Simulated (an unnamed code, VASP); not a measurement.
**Zn: VASP beside the unnamed code**

```
Zn
1.0
     2.63682    0.00000    0.00000
    -1.31841    2.28355    0.00000
     0.00000    0.00000    5.09443
Zn
2
Direct
  0.33333 0.66667 0.25000
  0.66667 0.33333 0.75000
```

Alike in both runs: functional PBE; k mesh 18 × 18 × 10; occupations fermi-dirac, width 0.15 eV; no spin polarisation.

The unnamed code relaxed the structure, and its values are those at the end. VASP's run is a single point on that final structure, the one shown.

```csv
,VASP,unnamed code
version,VASP 6.6.1,unnamed code
potentials or method,"VASP PAW PBE potentials, release 64 (Zn)","scalar-relativistic, plane waves, PAW"
plane-wave cutoff (eV),500,420
valence electrons in the cell,24,24
```

VASP gave:

```
gap on the k mesh at the Fermi level (eV) : none
pressure (GPa)                            : 0.3
```

Q: Which values does the unnamed code return?

A: gap on the k mesh at the Fermi level (eV): none; pressure (GPa): 0.0.

A gap of «none» marks a metal or a gap that the smearing closes.

Time and hardware:

|  | VASP | unnamed code |
| --- | --- | --- |
| wall time | not given | 8.2 s |
| run on | 1 core | 4 threads |
| processor | Intel Xeon 6975P-C (Granite Rapids) | Intel Xeon Platinum 8259CL (Skylake/Cascade Lake) |
| launch command | `mpirun -np 1 vasp_std > vasp.out` | `dft run input.yaml --threads 4 --pin off --max-ram 10240MiB --backend cpu --events-out ev --progress --plain --runs-dir out` |

Each time is that of a single run on a host shared with other jobs, which can slow it. The unnamed code's time covers its whole relaxation, of 5 steps. The unnamed code was a development build. These times show the scale of the cost.
